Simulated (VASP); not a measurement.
# Ca (Im-3m) in VASP: notebook, part 2 of 2

VASP 6.6.1.

### Step 3. Single point, r2SCAN

This run uses another cell than the first one, of 43.29 Å³/atom.

The input, POSCAR:

```
Ca
1.0
   -2.2119187314      2.2119187314      2.2119187314
    2.2119187314     -2.2119187314      2.2119187314
    2.2119187314      2.2119187314     -2.2119187314
Ca
1
Direct
    0.0000000000      0.0000000000      0.0000000000
```

The input, INCAR.step1:

```
SYSTEM = Ca
PREC = Accurate
ENCUT = 520
ISMEAR = 0
SIGMA = 0.1
LREAL = .False.
LASPH = .True.
NELM = 80
NBANDS = 11
GGA = PE
ALGO = Normal
EDIFF = 1E-4
LWAVE = .True.
LCHARG = .False.
```

The input, INCAR.step2:

```
SYSTEM = Ca
PREC = Accurate
ENCUT = 520
EDIFF = 1E-6
ISMEAR = 0
SIGMA = 0.1
LREAL = .False.
LASPH = .True.
NELM = 80
ALGO = Normal
ISIF = 2
LWAVE = .False.
LCHARG = .False.
METAGGA = R2SCAN
LMIXTAU = .True.
NBANDS = 11
ISTART = 1
```

The input, KPOINTS:

```
Automatic mesh
0
Gamma
  14 14 14
  0 0 0
```

Potentials or basis: VASP PAW PBE potentials, release 64 (Ca_sv).

Run with:

```
$ cat potpaw_PBE.64/Ca_sv/POTCAR > POTCAR
$ cp INCAR.step1 INCAR
$ mpirun -np 1 vasp_std > vasp.out
$ cp INCAR.step2 INCAR
$ mpirun -np 1 vasp_std > vasp.out
```

OUTCAR:

```text
SYSTEM = Ca
   PREC = Accurate
   ENCUT = 520
   EDIFF = 1E-6
   ISMEAR = 0
   LREAL = .False.
   LASPH = .True.
   NELM = 80
   ISIF = 2
   METAGGA = R2SCAN
   ISTART = 1

 ion  position               nearest neighbor table
   1  0.000  0.000  0.000-

  LATTYP: Found a body centered cubic cell.
 ALAT       =     4.4238374628

  Lattice vectors:

 A1 = (  -2.2119187314,   2.2119187314,   2.2119187314)
 A2 = (   2.2119187314,  -2.2119187314,   2.2119187314)
 A3 = (   2.2119187314,   2.2119187314,  -2.2119187314)

Analysis of symmetry for initial positions (statically):
=====================================================================
 Subroutine PRICEL returns:
 Original cell was already a primitive cell.

 Routine SETGRP: Setting up the symmetry group for a
 body centered cubic supercell.

 Subroutine GETGRP returns: Found 48 space group operations
 (whereof 48 operations were pure point group operations)
 out of a pool of 48 trial point group operations.

The static configuration has the point symmetry O_h .

Analysis of symmetry for dynamics (positions and initial velocities):
=====================================================================
 Subroutine PRICEL returns:
 Original cell was already a primitive cell.

 Routine SETGRP: Setting up the symmetry group for a
 body centered cubic supercell.

 Subroutine GETGRP returns: Found 48 space group operations
 (whereof 48 operations were pure point group operations)
 out of a pool of 48 trial point group operations.

The dynamic configuration has the point symmetry O_h .

 Subroutine INISYM returns: Found 48 space group operations
 (whereof 48 operations are pure point group operations),
 and found     1 'primitive' translations

----------------------------------------------------------------------------------------

                                     Primitive cell

[... 112 lines left out ...]
   LORBIT       =      0    0 simple, 1 ext, 2 COOP (PROOUT), +10 PAW based schemes
   METAGGA = R2SCAN    functional components
   LHFCALC =     F    Hartree Fock is set to
   AEXX    =    0.0000 exact exchange contribution
   IVDW    =     0    specifies the selected vdW correction
   LEPSILON=     F    determine dielectric tensor
   LRPA    =     F    only Hartree local field effects (RPA)
 non-spin polarized calculation
 Gauss-broadening in eV      SIGMA  =   0.10
  energy-cutoff  :      520.00
  volume of cell :       43.29
 maximum number of plane-waves:      1189
   NGX = 15   NGY = 15   NGZ = 15

 number of electron       9.9999999 magnetization

 Free energy of the ion-electron system (eV)
  ---------------------------------------------------
  ext. energy  EPLUGINS =         0.00000000
  ---------------------------------------------------
  free energy    TOTEN  =        -7.01916471 eV

  energy without entropy =       -7.01165638  energy(sigma->0) =       -7.01541054

 E-fermi :   1.9445     XC(G=0):  -8.1357

 val. band max:        1.9440573480   @ k =   0.3571   0.1429   0.1429
 cond. band min:       1.9619139190   @ k =   0.3571   0.2143   0.0714
 fundamental gap:      0.0178565710
 Fermi energy:         1.9444700908

 k-point     1 :       0.0000    0.0000    0.0000
  band No.  band energies     occupation
      1     -41.9518      2.00000
      2     -21.9805      2.00000
      3     -21.9804      2.00000
      4     -21.9804      2.00000
      5      -2.3392      2.00000
      6       4.5713      0.00000
      7       4.5713      0.00000
      8       4.5714      0.00000
      9       5.6410      0.00000
     10       5.6410      0.00000
     11      12.5880      0.00000
[... 309 lines left out ...]
 k-point    24 :       0.3571    0.2857    0.0000
  band No.  band energies     occupation
      1     -41.9362      2.00000
      2     -22.0832      2.00000
      3     -22.0624      2.00000
      4     -21.9969      2.00000
      5       2.0174      0.30243
      6       2.0187      0.29374
      7       2.7245      0.00000
      8       5.6749      0.00000
      9       5.8312      0.00000
     10       6.9642      0.00000
     11       7.3955      0.00000

 [... further k-points ...]

------------------------ aborting loop because EDIFF is reached ----------------------------------------

  FORCE on cell =-STRESS in cart. coord.  units (eV):
  Direction    XX          YY          ZZ          XY          YZ          ZX
  --------------------------------------------------------------------------------------
  -------------------------------------------------------------------------------------
  Total        0.0186976      0.0186976      0.0186976     -0.0000000      0.0000000      0.0000000
  in kB        0.6920360      0.6920360      0.6920360     -0.0000000      0.0000000      0.0000000
  external PRESSURE =       0.6920360 kB  Pullay stress =       0.0000000 kB

 VOLUME and BASIS-vectors are now :
 -----------------------------------------------------------------------------
  energy-cutoff  :      520.00
  volume of cell :       43.29
      direct lattice vectors                 reciprocal lattice vectors
    -2.211918731  2.211918731  2.211918731     0.000000000  0.226048088  0.226048088
     2.211918731 -2.211918731  2.211918731     0.226048088  0.000000000  0.226048088
     2.211918731  2.211918731 -2.211918731     0.226048088  0.226048088  0.000000000

 POSITION                                       TOTAL-FORCE (eV/Angst)
 -----------------------------------------------------------------------------------
      0.00000      0.00000      0.00000         0.000000      0.000000      0.000000
 -----------------------------------------------------------------------------------
    total drift:                               -0.000000     -0.000000     -0.000000

  FREE ENERGIE OF THE ION-ELECTRON SYSTEM (eV)
  ---------------------------------------------------
  free  energy   TOTEN  =        -7.0191647097 eV

  energy  without entropy=       -7.0116563777  energy(sigma->0) =       -7.01541054
```

Run time: 2 min. Hardware: 1 thread of Intel Xeon 6975P-C (Granite Rapids), shared host; peak memory 0.19 GiB.

What came out:

```
Free energy            : -7.0192 eV
Pressure               : 0.1 GPa
Band gap on the k mesh : zero (bands 5 and 6 overlap by 0.41 eV)
```

Caveat: the PAW data sets were made with another functional, which shifts forces and pressure a little.

### Step 4. Single point, r2SCAN (40.69 Å³/atom)

This run uses another cell than the first one, of 40.69 Å³/atom.

The input, POSCAR:

```
Ca
1.0
   -2.1667648629      2.1667648629      2.1667648629
    2.1667648629     -2.1667648629      2.1667648629
    2.1667648629      2.1667648629     -2.1667648629
Ca
1
Direct
    0.0000000000      0.0000000000      0.0000000000
```

The input, INCAR.step1:

```
ALGO     = Normal         # electronic algorithm
EDIFF    = 1E-4           # SCF threshold, eV
ENCUT    = 520            # plane-wave cutoff, eV
GGA      = PE             # functional
ISMEAR   = 0              # smearing method
LASPH    = True           # aspherical terms in the spheres
LCHARG   = False          # write CHGCAR
LREAL    = False          # projectors in reciprocal space
LWAVE    = True           # write WAVECAR
NBANDS   = 11             # bands
NELM     = 80             # most SCF steps
PREC     = Accurate       # precision mode
SIGMA    = 0.1            # smearing width, eV
```

The input, INCAR.step2:

```
ALGO     = Normal         # electronic algorithm
EDIFF    = 1E-6           # SCF threshold, eV
ENCUT    = 520            # plane-wave cutoff, eV
ISIF     = 2              # what is computed and relaxed
ISMEAR   = 0              # smearing method
ISTART   = 1            
LASPH    = True           # aspherical terms in the spheres
LCHARG   = False          # write CHGCAR
LMIXTAU  = True         
LREAL    = False          # projectors in reciprocal space
LWAVE    = False          # write WAVECAR
METAGGA  = R2SCAN         # meta-GGA
NBANDS   = 11             # bands
NELM     = 80             # most SCF steps
PREC     = Accurate       # precision mode
SIGMA    = 0.1            # smearing width, eV
```

The input, KPOINTS:

```
k-points
0
Gamma
  14 14 14
```

Run with:

```
$ cat potpaw_PBE.64/Ca_sv/POTCAR > POTCAR
$ cp INCAR.step1 INCAR
$ mpirun -np 1 vasp_std > vasp.out
$ cp INCAR.step2 INCAR
$ mpirun -np 1 vasp_std > vasp.out
```

It took 2.1 min on 1 thread of Intel Xeon 8481C, shared host; peak memory 0.19 GiB.

It converged, with:

- Free energy: -7.0079 eV
- Pressure: 1.3 GPa
- Band gap on the k mesh: zero (bands 5 and 6 overlap by 0.37 eV)

Levels at points of the mesh, in eV from the Fermi level:
```csv
k point,band 2,band 3,band 4,band 5,band 6,band 7,band 8,band 9
"(0.00, 0.00, 0.00)",-23.76,-23.76,-23.76,-4.40,2.72,2.72,2.72,3.85
"(0.50, 0.00, 0.00)",-23.93,-23.82,-23.76,-0.89,-0.10,1.62,3.77,4.17
"(0.50, 0.50, 0.50)",-23.88,-23.88,-23.88,0.08,0.08,4.34,4.34,4.34
```

Caveat: the PAW data sets were made with another functional, which shifts forces and pressure a little.

### Step 5. Single point, r2SCAN (45.89 Å³/atom)

This run uses another cell than the first one, of 45.89 Å³/atom.

The input, POSCAR:

```
Ca
1.0
   -2.2553007007      2.2553007007      2.2553007007
    2.2553007007     -2.2553007007      2.2553007007
    2.2553007007      2.2553007007     -2.2553007007
Ca
1
Direct
    0.0000000000      0.0000000000      0.0000000000
```

The input, INCAR.step1:

```
SYSTEM = Ca
PREC = Accurate
ENCUT = 520
ISMEAR = 0
SIGMA = 0.1
LREAL = .FALSE.
LASPH = .TRUE.
NELM = 100
NBANDS = 11
GGA = PE
ALGO = Normal
EDIFF = 1E-4
LWAVE = .TRUE.
LCHARG = .FALSE.
```

The input, INCAR.step2:

```
SYSTEM = Ca
PREC = Accurate
ENCUT = 520
EDIFF = 1E-6
ISMEAR = 0
SIGMA = 0.1
LREAL = .FALSE.
LASPH = .TRUE.
NELM = 100
ALGO = Normal
ISIF = 2
LWAVE = .FALSE.
LCHARG = .FALSE.
METAGGA = R2SCAN
LMIXTAU = .TRUE.
NBANDS = 11
ISTART = 1
```

The input, KPOINTS:

```
Automatic mesh
0
G
  14 14 14
  0 0 0
```

Run with:

```
$ cat potpaw_PBE.64/Ca_sv/POTCAR > POTCAR
$ cp INCAR.step1 INCAR
$ mpirun -np 1 vasp_std > vasp.out
$ cp INCAR.step2 INCAR
$ mpirun -np 1 vasp_std > vasp.out
```

It took 2.5 min on 1 thread of Intel Xeon 8481C, shared host; peak memory 0.2 GiB.

It converged, with:

```yaml
Free_energy: -7.0131 eV
Pressure: -0.9 GPa
Band_gap_on_the_k_mesh: zero (bands 5 and 6 overlap by 0.44 eV)
```

Levels at points of the mesh, in eV from the Fermi level:
```tsv
k point	band 1	band 2	band 3	band 4	band 5	band 6	band 7	band 8	band 9	band 10
(0.00, 0.00, 0.00)	-44.04	-24.07	-24.07	-24.07	-4.17	2.54	2.54	2.54	3.55	3.55
(0.50, 0.00, 0.00)	-44.03	-24.18	-24.11	-24.07	-0.81	-0.20	1.58	3.46	3.82	4.52
(0.50, 0.50, 0.50)	-44.02	-24.15	-24.15	-24.15	0.23	0.23	3.85	3.85	3.85	4.32
```

Caveat: the PAW data sets were made with another functional, which shifts forces and pressure a little.

### Step 6. The runs side by side

```csv
cell,k mesh,gap on the mesh (eV),pressure (GPa)
"a = 3.880 Å, angles 109.5°, 1 atom",6 × 6 × 6,none,-0.5
"a = 3.831 Å, angles 109.5°, 1 atom",14 × 14 × 14,none,0.1
"a = 3.753 Å, angles 109.5°, 1 atom",14 × 14 × 14,none,1.3
"a = 3.906 Å, angles 109.5°, 1 atom",14 × 14 × 14,none,-0.9
```

Alike in all rows: task single point; level r2SCAN; potentials or basis VASP PAW PBE potentials, release 64 (Ca_sv); no spin polarisation; cutoff (eV) 520; smearing gaussian 0.1 eV.

Caveats: the PAW data sets were made with another functional, which shifts forces and pressure a little.

Total energies depend on the potentials used, so only differences within one code and one set of settings carry meaning.

The gap in the log of VASP goes by the Fermi energy; the results here count the filled bands.